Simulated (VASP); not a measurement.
Runs of VASP 6.6.1 on LuBr. Symmetry: P6_3mc, No. 186, hexagonal system. The conventional cell has a = 3.607 Å, b = 3.607 Å, c = 9.872 Å, α = 90.00°, β = 90.00°, γ = 120.00°. Within 3.7 Å of Lu (site symmetry 3m) lie 4 Br at 2.83 to 2.96 Å and 6 Lu at 3.61 Å. Within 3.7 Å of Br (site symmetry 3m) lie 4 Lu at 2.83 to 2.96 Å and 6 Br at 3.61 Å. 

```csv
k mesh,gap on the mesh (eV),pressure (GPa),largest force (eV/Å)
5 × 5 × 2,(a),0.2,0.01
4 × 4 × 2,0.29,0.7,0.15
3 × 3 × 1,none,1.1,0.10
6 × 6 × 2,none,0.2,0.01
```

Alike in all rows: task single point; level PBE; potentials or basis VASP PAW PBE potentials, release 64 (Lu, Br); no spin polarisation; cell as given; cutoff (eV) 600; smearing fermi-dirac 0.05 eV.

Problem. Fill in the values left out.

Solution. (a) 0.57.

Caveats: some runs use coarse meshes; spin-orbit coupling is left out, which moves the levels of the heavy elements.

A k mesh can miss the band edges, and the runs leave out spin-orbit coupling on Br, Lu.

A gap of «none» marks levels without a gap at the run's occupations.

Cost: 4 timed runs behind this (PBE single point; inputs of 4 atoms) took 26 s to 1.9 min of wall time each, on one MPI rank of Intel Xeon (Emerald Rapids) or Intel Xeon 8481C. Launch command: `mpirun -np 1 vasp_std > vasp.out`. The hosts were shared, so the times are rough.
